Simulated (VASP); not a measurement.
# HoGeF4 (P4/mmm) in VASP: relaxation of cell and atoms with PBE

Aim: the relaxation of cell and atoms of HoGeF4 with PBE.

Program: VASP 6.6.1. These are calculated values, not measurements. Logs are shortened: lines on timing, memory, paths and dates and some standing lists are left out, and cuts for length are marked.

## (1) The cell of the first run

It takes space group P4/mmm (No. 123, tetragonal). The conventional cell has a = 3.445 Å, b = 3.445 Å, c = 8.686 Å, α = 90.00°, β = 90.00°, γ = 90.00°. Within 2.6 Å of Ho (site symmetry 4/mmm) lie 2 F at 1.98 Å. Within 3.1 Å of Ge (site symmetry 4/mmm) lie 10 F at 2.36 to 2.70 Å. F (site symmetry 4mm) has 5 F at 2.31 to 2.72 Å and 4 Ge at 2.70 Å within 3.1 Å. Within 2.6 Å of F (site symmetry 4mm) lie 1 Ho at 1.98 Å and 1 Ge at 2.36 Å.

The cell was generated, and may not be a known phase.

## (2) Relaxation of cell and atoms, PBE

Contents of INCAR:

```
  PREC = Accurate
  ENCUT = 600
  EDIFF = 1E-7
  ISMEAR = 0
  SIGMA = 0.1
  LREAL = False
  LASPH = True
  NELM = 200
  ALGO = Normal
  ISIF = 3
  LWAVE = False
  LCHARG = False
  GGA = PE
  IBRION = 2
  NSW = 100
  EDIFFG = -0.01
  GGA_COMPAT = False
  NELMIN = 4
  LMAXMIX = 6
```

Contents of KPOINTS:

```
Automatic mesh
0
Gamma
  12 12 6
```

Contents of POSCAR:

```
HoGeF4
1.0
    3.4453220309      0.0000000000      0.0000000000
    0.0000000000      3.4453220309      0.0000000000
    0.0000000000      0.0000000000      8.6860217601
Ho Ge F
1 1 4
Direct
    0.0000000000      0.0000000000      0.5000000000
    0.0000000000      0.0000000000      0.0000000000
    0.5000000000      0.5000000000      0.8668692280
    0.5000000000      0.5000000000      0.1331307720
    0.0000000000      0.0000000000      0.7284924071
    0.0000000000      0.0000000000      0.2715075929
```

Potentials or basis: VASP PAW PBE potentials, release 64 (Ho_3, Ge_d, F), 4f in core.

On the command line:

```bash
$ cat potpaw_PBE.64/Ho_3/POTCAR potpaw_PBE.64/Ge_d/POTCAR potpaw_PBE.64/F/POTCAR > POTCAR
$ mpirun -np 1 vasp_std > vasp.out
```

OUTCAR:

```text
PREC = Accurate
   ENCUT = 600
   EDIFF = 1E-7
   ISMEAR = 0
   LREAL = False
   LASPH = True
   NELM = 200
   ISIF = 3
   GGA = PE
   IBRION = 2
   NSW = 100
   EDIFFG = -0.01
   NELMIN = 4

 ion  position               nearest neighbor table
   1  0.000  0.000  0.500-   5 1.98   6 1.98
   2  0.000  0.000  0.000-   5 2.36   6 2.36
   3  0.500  0.500  0.867-
   4  0.500  0.500  0.133-
   5  0.000  0.000  0.728-   1 1.98   2 2.36
   6  0.000  0.000  0.272-   1 1.98   2 2.36

  LATTYP: Found a simple tetragonal cell.
 ALAT       =     3.4453220309
 C/A-ratio  =     2.5211059176

  Lattice vectors:

 A1 = (   3.4453220309,   0.0000000000,   0.0000000000)
 A2 = (   0.0000000000,   3.4453220309,   0.0000000000)
 A3 = (   0.0000000000,   0.0000000000,   8.6860217601)

Analysis of symmetry for initial positions (statically):
=====================================================================
 Subroutine PRICEL returns:
 Original cell was already a primitive cell.

 Routine SETGRP: Setting up the symmetry group for a
 simple tetragonal supercell.

 Subroutine GETGRP returns: Found 16 space group operations
 (whereof 16 operations were pure point group operations)
 out of a pool of 16 trial point group operations.

The static configuration has the point symmetry D_4h.

Analysis of symmetry for dynamics (positions and initial velocities):
=====================================================================
 Subroutine PRICEL returns:
 Original cell was already a primitive cell.

 Routine SETGRP: Setting up the symmetry group for a
 simple tetragonal supercell.

 Subroutine GETGRP returns: Found 16 space group operations
 (whereof 16 operations were pure point group operations)
 out of a pool of 16 trial point group operations.

The dynamic configuration has the point symmetry D_4h.

 Subroutine INISYM returns: Found 16 space group operations
 (whereof 16 operations are pure point group operations),
 and found     1 'primitive' translations

----------------------------------------------------------------------------------------

                                     Primitive cell

  volume of cell :     103.1052

  direct lattice vectors                    reciprocal lattice vectors
     3.445322031  0.000000000  0.000000000     0.290248630  0.000000000  0.000000000
     0.000000000  3.445322031  0.000000000     0.000000000  0.290248630  0.000000000
     0.000000000  0.000000000  8.686021760     0.000000000  0.000000000  0.115127503

  length of vectors
     3.445322031  3.445322031  8.686021760     0.290248630  0.290248630  0.115127503

  position of ions in fractional coordinates (direct lattice)
     0.000000000  0.000000000  0.500000000
     0.000000000  0.000000000  0.000000000
     0.500000000  0.500000000  0.866869228
     0.500000000  0.500000000  0.133130772
     0.000000000  0.000000000  0.728492407
     0.000000000  0.000000000  0.271507593

  ion indices of the primitive-cell ions
   primitive index   ion index
                 1           1
                 2           2
                 3           3
                 4           4
                 5           5
                 6           6

----------------------------------------------------------------------------------------

 KPOINTS: Automatic mesh

Automatic generation of k-mesh.
 Grid dimensions read from file:
 generate k-points for:   12   12    6

 Generating k-lattice:

  Cartesian coordinates                     Fractional coordinates (reciprocal lattice)
     0.024187386  0.000000000  0.000000000     0.083333333  0.000000000  0.000000000
     0.000000000  0.024187386  0.000000000     0.000000000  0.083333333  0.000000000
     0.000000000  0.000000000  0.019187917     0.000000000  0.000000000  0.166666667

  Length of vectors
     0.024187386  0.024187386  0.019187917

  Shift w.r.t. Gamma in fractional coordinates (k-lattice)
     0.000000000  0.000000000  0.000000000

 Subroutine IBZKPT returns following result:
 ===========================================

 Found    112 irreducible k-points:

 Following reciprocal coordinates:
            Coordinates               Weight
  0.000000  0.000000  0.000000      1.000000
  0.083333  0.000000  0.000000      4.000000
  0.166667  0.000000  0.000000      4.000000
  0.250000  0.000000  0.000000      4.000000
  0.333333  0.000000  0.000000      4.000000
  0.416667  0.000000  0.000000      4.000000
[... 16 lines left out ...]
  0.333333  0.333333  0.000000      4.000000
  0.416667  0.333333  0.000000      8.000000
 [... further k-points ...]
   k-points           NKPTS =    112   k-points in BZ     NKDIM =    112   number of bands    NBANDS=     30
   number of dos      NEDOS =    301   number of ions     NIONS =      6
   total plane-waves  NPLWV =  54880
   dimension x,y,z NGX =    28 NGY =   28 NGZ =   70
   dimension x,y,z NGXF=    56 NGYF=   56 NGZF=  140
   ions per type =               1   1   4
   NGX,Y,Z   is equivalent  to a cutoff of  13.51, 13.51, 13.40 a.u.
   NGXF,Y,Z  is equivalent  to a cutoff of  27.02, 27.02, 26.80 a.u.
 SYSTEM =  unknown system
   PREC   = accura    normal or accurate (medium, high low for compatibility)
   ISTART =      0    job   : 0-new  1-cont  2-samecut
   ICHARG =      2    charge: 1-file 2-atom 10-const
   ISPIN  =      1    spin polarized calculation?
   LNONCOLLINEAR =      F non collinear calculations
   LSORBIT =      F    spin-orbit coupling
   LASPH  =      T    aspherical Exc in radial PAW
   ENCUT  =  600.0 eV  44.10 Ry    6.64 a.u.   6.88  6.88 17.35*2*pi/ulx,y,z
   NELM   =    200;   NELMIN=  4; NELMDL= -5     # of ELM steps
   EDIFF  = 0.1E-06   stopping-criterion for ELM
   LREAL  =      F    real-space projection
   EDIFFG = -.1E-01   stopping-criterion for IOM
   NSW    =    100    number of steps for IOM
   IBRION =      2    ionic relax: 0-MD 1-quasi-New 2-CG
   NFREE  =      1    steps in history (QN), initial steepest desc. (CG)
   ISIF   =      3    stress and relaxation
   ISYM   =      2    0-nonsym 1-usesym 2-fastsym
   POTIM  = 0.5000    time-step for ionic-motion
   TEBEG  =    0.0;   TEEND  =   0.0 temperature during run
   PSTRESS=    0.0 pullay stress
   NELECT =      51.0000    total number of electrons
   NUPDOWN=      -1.0000    fix difference up-down
   EMIN   =  10.00;   EMAX   =-10.00  energy-range for DOS
   EFERMI =   0.00;   METHOD = LEGACY
   ISMEAR =     0;   SIGMA  =   0.10  broadening in eV -4-tet -1-fermi 0-gaus
   EFERMI_NEDOS =   21; number of points for ismear=-14 and -15
   IALGO  =     38    algorithm
   IMIX   =      4    mixing-type and parameters
     AMIX     =   0.40;   BMIX     =  1.00
     AMIX_MAG =   1.60;   BMIX_MAG =  1.00
  volume/ion in A,a.u.               =      17.18       115.96
  Fermi-wavevector in a.u.,A,eV,Ry     =   1.294707  2.446641 22.806973  1.676265
  Thomas-Fermi vector in A             =   2.426273
   LORBIT       =      0    0 simple, 1 ext, 2 COOP (PROOUT), +10 PAW based schemes
   GGA     = PE    functional components
   LHFCALC =     F    Hartree Fock is set to
   AEXX    =    0.0000 exact exchange contribution
   IVDW    =     0    specifies the selected vdW correction
   LEPSILON=     F    determine dielectric tensor
   LRPA    =     F    only Hartree local field effects (RPA)
 conjugate gradient relaxation of ions
 non-spin polarized calculation
 Gauss-broadening in eV      SIGMA  =   0.10
  energy-cutoff  :      600.00
  volume of cell :      103.11
 maximum number of plane-waves:      3488
 NGX is ok and might be reduce to    28
   NGX = 13   NGY = 13   NGZ = 35

--------------------------------------- Ionic step        1  -------------------------------------------

 number of electron      50.9999974 magnetization

 Free energy of the ion-electron system (eV)
  ---------------------------------------------------
  ext. energy  EPLUGINS =         0.00000000
  ---------------------------------------------------
  free energy    TOTEN  =       -27.33472665 eV

  energy without entropy =      -27.32407826  energy(sigma->0) =      -27.32940245

------------------------ aborting loop because EDIFF is reached ----------------------------------------

  FORCE on cell =-STRESS in cart. coord.  units (eV):
  Direction    XX          YY          ZZ          XY          YZ          ZX
  --------------------------------------------------------------------------------------
  -------------------------------------------------------------------------------------
  Total       -0.2449471     -0.2449471      1.4048181      0.0000000     -0.0000000      0.0000000
  in kB       -3.8062941     -3.8062941     21.8298177      0.0000000     -0.0000000      0.0000000
  external PRESSURE =       4.7390765 kB  Pullay stress =       0.0000000 kB
[... 225 lines left out ...]
  energy  without entropy=      -27.3304127660  energy(sigma->0) =      -27.33625327

--------------------------------------- Ionic step        7  -------------------------------------------

 number of electron      50.9999968 magnetization

 Free energy of the ion-electron system (eV)
  ---------------------------------------------------
  ext. energy  EPLUGINS =         0.00000000
  ---------------------------------------------------
  free energy    TOTEN  =       -27.34210993 eV

  energy without entropy =      -27.33038999  energy(sigma->0) =      -27.33624996

 E-fermi :   0.3700     XC(G=0):  -9.2961

 val. band max:        0.3601675947   @ k =   0.5000   0.5000   0.3333
 cond. band min:       0.3724905057   @ k =   0.3333   0.1667   0.0000
 fundamental gap:      0.0123229109
 Fermi energy:         0.3699742491

 k-point     1 :       0.0000    0.0000    0.0000
  band No.  band energies     occupation
      1     -24.7301      2.00000
      2     -23.5127      2.00000
      3     -23.5114      2.00000
      4     -23.4772      2.00000
      5     -23.4772      2.00000
      6     -23.4765      2.00000
[... 781 lines left out ...]
     29       4.3384      0.00000
     30       4.7971      0.00000

 [... further k-points ...]

------------------------ aborting loop because EDIFF is reached ----------------------------------------

  FORCE on cell =-STRESS in cart. coord.  units (eV):
  Direction    XX          YY          ZZ          XY          YZ          ZX
  --------------------------------------------------------------------------------------
  -------------------------------------------------------------------------------------
  Total       -0.0012261     -0.0012261      0.0166121      0.0000000      0.0000000      0.0000000
  in kB       -0.0191653     -0.0191653      0.2596564      0.0000000      0.0000000      0.0000000
  external PRESSURE =       0.0737752 kB  Pullay stress =       0.0000000 kB
[... 21 lines left out ...]
  FREE ENERGIE OF THE ION-ELECTRON SYSTEM (eV)
  ---------------------------------------------------
  free  energy   TOTEN  =       -27.3421099274 eV

  energy  without entropy=      -27.3303899946  energy(sigma->0) =      -27.33624996

 reached required accuracy - stopping structural energy minimisation
```

Run time: 16 min. Hardware: 1 thread of AMD EPYC 9R45 (Zen 5), shared host; peak memory 0.5 GiB.

Results:

```
Free energy                           : -27.3421 eV
Relaxed volume                        : 17.08 Å³/atom
Relaxed cell                          : a = 3.434 Å, b = 3.434 Å, c = 8.694 Å, α = 90.00°, β = 90.00°, γ = 90.00°
Space group after relaxing (to 0.1 Å) : P4/mmm (No. 123)
Energy gained by relaxing             : 1.2 meV/atom
Ionic steps                           : 7
Pressure after relaxing               : 0.0 GPa
Largest force after relaxing          : 0.009 eV/Å
Band gap on the k mesh                : zero (an odd number of electrons rules out a gap without spin polarisation)
```

Forces on the atoms (eV/Å):
```
Ho   0.000  0.000  0.000
Ge   0.000  0.000  0.000
F    0.000  0.000 -0.005
F    0.000  0.000  0.005
F    0.000  0.000  0.009
F    0.000  0.000 -0.009
```

Step by step:
```
step  energy change (eV)  largest force (eV/Å)  pressure (GPa)  volume (Å³)
   1              0.0000                0.4246            0.47       103.11
   2              0.0136                0.5464           -1.69       103.86
   3             -0.0058                0.0559           -0.34       103.37
   4             -0.0058                0.0626           -0.31       103.36
   5             -0.0070                0.0374           -0.16       102.95
   6             -0.0074                0.0146           -0.02       102.59
   7             -0.0074                0.0088            0.01       102.50
```

Final structure:
```
Ho Ge F
1.0
     3.43362    0.00000    0.00000
     0.00000    3.43362    0.00000
     0.00000    0.00000    8.69428
Ho Ge F
1 1 4
Direct
  0.00000 0.00000 0.50000
  0.00000 0.00000 0.00000
  0.50000 0.50000 0.86734
  0.50000 0.50000 0.13266
  0.00000 0.00000 0.73010
  0.00000 0.00000 0.26989
```

Levels at points of the mesh, in eV from the Fermi level:
```
           k point  band 22  band 23  band 24  band 25  band 26  band 27  band 28  band 29  band 30
(0.00, 0.00, 0.00)    -1.53    -1.30    -0.89    -0.89    -0.40     0.35     4.59     5.43     5.94
(0.50, 0.00, 0.00)    -1.34    -0.96    -0.35    -0.14    -0.04     2.64     2.76     3.31     3.44
(0.50, 0.50, 0.00)    -2.20    -1.22    -1.22    -0.37    -0.26     4.10     4.10     4.15     4.15
(0.00, 0.00, 0.50)    -1.58    -1.21    -0.86    -0.86    -0.25     0.35     4.40     5.43     5.74
(0.50, 0.00, 0.50)    -1.45    -0.96    -0.21    -0.15    -0.12     2.65     2.70     3.31     3.51
(0.50, 0.50, 0.50)    -1.79    -1.13    -1.13    -0.68     0.04     3.96     3.96     4.32     4.32
```

Caveat: spin-orbit coupling is left out, which moves the levels of the heavy elements; the 4f electrons are frozen in the core, so they carry no moment and show no levels; an odd number of electrons without spin polarisation forces a metal; a magnetic or distorted state may lie lower; the run has no spin polarisation. Spin polarisation is off, so any magnetic state and its effect on volume and gap are missing.
